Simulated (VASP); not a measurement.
A run of VASP 6.6.1 is set up as follows.

The input INCAR:

```
ALGO = Normal
EDIFF = 1E-6
ENCUT = 500
GGA = CA
GGA_COMPAT = False
ISIF = 2
ISMEAR = -5
LASPH = True
LCHARG = False
LREAL = False
LWAVE = False
NBANDS = 38
NELM = 120
PREC = Accurate
SIGMA = 0.15
```

File KPOINTS:

```
k-points
0
Gamma
  9 9 9
```

POSCAR

```
InP3
1.0
    3.6903573630      2.1306288169      3.2380850011
   -3.6903573630      2.1306288169      3.2380850011
    0.0000000000     -4.2612576339      3.2380850011
In P
2 6
Direct
    0.2746269996      0.2746269996      0.2746269996
    0.7253730004      0.7253730004      0.7253730004
    0.7922732135      0.2415343362      0.7955249311
    0.7955249311      0.7922732135      0.2415343362
    0.2415343362      0.7955249311      0.7922732135
    0.2044750689      0.7584656638      0.2077267865
    0.7584656638      0.2077267865      0.2044750689
    0.2077267865      0.2044750689      0.7584656638
```

Potentials or basis: VASP PAW LDA potentials, release 64 (In_d, P).

Launch:

```console
$ cat potpaw_LDA.64/In_d/POTCAR potpaw_LDA.64/P/POTCAR > POTCAR
$ mpirun -np 1 vasp_std > vasp.out
```

Predict the largest force.

0.209 eV/Å.

Estimate the band gap on the k mesh.

zero (bands 28 and 29 overlap by 0.84 eV).

Predict the pressure.

-0.1 GPa.

Forces on the atoms (eV/Å):
```
In   0.000  0.000  0.022
In   0.000  0.000 -0.022
P    0.110  0.174  0.036
P   -0.206  0.008  0.036
P    0.096 -0.182  0.036
P    0.096  0.182 -0.036
P    0.110 -0.174 -0.036
P   -0.206 -0.008 -0.036
```

Caveat: spin-orbit coupling is left out, which moves the levels of the heavy elements; tetrahedron occupations give inexact forces and stress in metals.

Time and hardware: the LDA single point behind this (8 atoms in its input) needed 13 min of wall time on one MPI rank of virtual AMD Turin. The host was shared with other jobs.
